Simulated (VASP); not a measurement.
Input of a VASP 6.6.1 run:

File INCAR:

```
SYSTEM = Co
PREC = Accurate
ENCUT = 600
EDIFF = 1E-6
ISMEAR = 1
SIGMA = 0.03
LREAL = .FALSE.
LASPH = .TRUE.
NELM = 120
ALGO = Normal
ISIF = 2
LWAVE = .FALSE.
LCHARG = .FALSE.
GGA = PE
NBANDS = 16
GGA_COMPAT = .FALSE.
```

KPOINTS

```
Automatic mesh
0
G
  15 15 8
  0 0 0
```

The input POSCAR:

```
Co
1.0
    2.4583936733      0.0000000000      0.0000000000
   -1.2291968366      2.1290313736      0.0000000000
    0.0000000000      0.0000000000      3.9606917934
Co
2
Direct
    0.3333333333      0.6666666667      0.2500000000
    0.6666666667      0.3333333333      0.7500000000
```

Potentials or basis: VASP PAW PBE potentials, release 64 (Co).

Run with:

```console
$ cat potpaw_PBE.64/Co/POTCAR > POTCAR
$ mpirun -np 1 vasp_std > vasp.out
```

(1) Estimate the pressure.

(2) Estimate the band gap on the k mesh.

Results:

(1) -2.0 GPa.

(2) zero (band 9 reaches 11.21 eV, above the bottom of band 10 at 9.66 eV).

Caveat: the run has no spin polarisation.

Timing: the PBE single point behind this (2 atoms in its input) took 31 s on one MPI rank of AMD EPYC 9R45 (Zen 5). The host was shared with other jobs.
